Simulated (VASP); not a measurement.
A run of VASP 6.6.1 is set up as follows.

Contents of INCAR:

```
PREC = Accurate ; ENCUT = 400
EDIFF = 1E-6 ; ISMEAR = 0
SIGMA = 0.04 ; LREAL = False
LASPH = True ; NELM = 120
ALGO = Normal ; ISIF = 2
LWAVE = False ; LCHARG = False
LDIPOL = True ; IDIPOL = 3
DIPOL = 0.5 0.5 0.374 ; GGA = PS
IVDW = 13 ; NBANDS = 64
GGA_COMPAT = False ; NELMDL = -8
```

KPOINTS

```
regular mesh
0
Gamma
  6 6 1
```

The input POSCAR:

```
WSe2
1.0
    6.2797800653      0.0000000000      0.0000000000
   -3.1398900326      5.4384490668      0.0000000000
    0.0000000000      0.0000000000     24.5200000000
Se W
8 4
Direct
    0.3333333333      0.1666666667      0.3034152812
    0.3335010977      0.6659916194      0.3033668199
    0.8328180321      0.1651885109      0.3034153365
    0.8343120621      0.6661365742      0.3034165590
    0.3334004225      0.1676311339      0.4437576254
    0.3335172807      0.6659999782      0.4442023836
    0.8318379356      0.1643101489      0.4437602559
    0.8352122905      0.6660538590      0.4437383826
    0.1660272024      0.3330394429      0.3736496068
    0.1680085306      0.8334545884      0.3736440444
    0.6668020634      0.3326456537      0.3735688214
    0.6664611696      0.8315182054      0.3736455905
```

Potentials or basis: VASP PAW PBE potentials, release 64 (Se, W_sv).

The run is started by

```bash
$ cat potpaw_PBE.64/Se/POTCAR potpaw_PBE.64/W_sv/POTCAR > POTCAR
$ mpirun -np 1 vasp_std > vasp.out
```

Q: What does it give for the dispersion energy per atom?

A: -0.208 eV.

Q: Estimate the band gap on the k mesh.

A: 1.46 eV.

Forces on the atoms (eV/Å):
```
Se   0.001 -0.002 -0.070
Se   0.000  0.000 -0.071
Se   0.002  0.002 -0.070
Se  -0.002  0.000 -0.070
Se   0.045 -0.055  0.094
Se  -0.001  0.000 -0.025
Se   0.027  0.065  0.093
Se  -0.071 -0.010  0.099
W    0.028  0.000  0.003
W   -0.013 -0.024  0.004
W    0.000  0.000  0.011
W   -0.014  0.023  0.004
```

Caveat: the PAW data sets were made with another functional, which shifts forces and pressure a little; spin-orbit coupling is left out, which moves the levels of the heavy elements.

Run time: the PBEsol+D4 single point behind this (12 atoms in its input) took 46 min (wall time) on one MPI rank of Intel Xeon 8259CL. The host was shared with other jobs.
